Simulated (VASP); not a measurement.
# Mg: single point with PBEsol

The system is Mg.

```
CELL_PARAMETERS angstrom
0.00000 1.93209 1.93209
1.93209 0.00000 1.93209
1.93209 1.93209 0.00000
ATOMIC_POSITIONS crystal
Mg 0.00000 0.00000 0.00000
```

This isn't the form of Mg at room conditions, which is hcp.

- Program: VASP 6.6.1
- Task: single point
- Functional: PBEsol
- Potentials or basis: VASP PAW PBE potentials, release 64 (Mg)
- Cutoff: 600 eV
- k mesh: 7 × 7 × 7
- Occupations: methfessel-paxton, width 0.1 eV
- Spin: no spin polarisation
- Dipole correction: no
- Further INCAR settings: ALGO = Normal; EDIFF = 1e-06; NBANDS = 7

```json
{
  "Pressure": "40.8 GPa",
  "Band gap on the k mesh": "zero (bands 1 and 2 overlap by 0.94 eV)"
}
```

Levels at points of the mesh, in eV from the Fermi level:
```
           k point  band 1  band 2  band 3  band 4  band 5
(0.00, 0.00, 0.00)   -9.34   15.35   15.35   15.35   18.41
```

Wall time 2.7 s on 1 thread of Intel(R) Xeon(R) Platinum 8375C CPU @ 2.90GHz (Ice Lake), with other jobs on the host, peak memory 0.13 GiB.

Caveat: the k points lie up to 0.40 Å⁻¹ apart, too coarse for converged energies and pressures of a metal; the PAW data sets were made with another functional, which shifts forces and pressure a little.
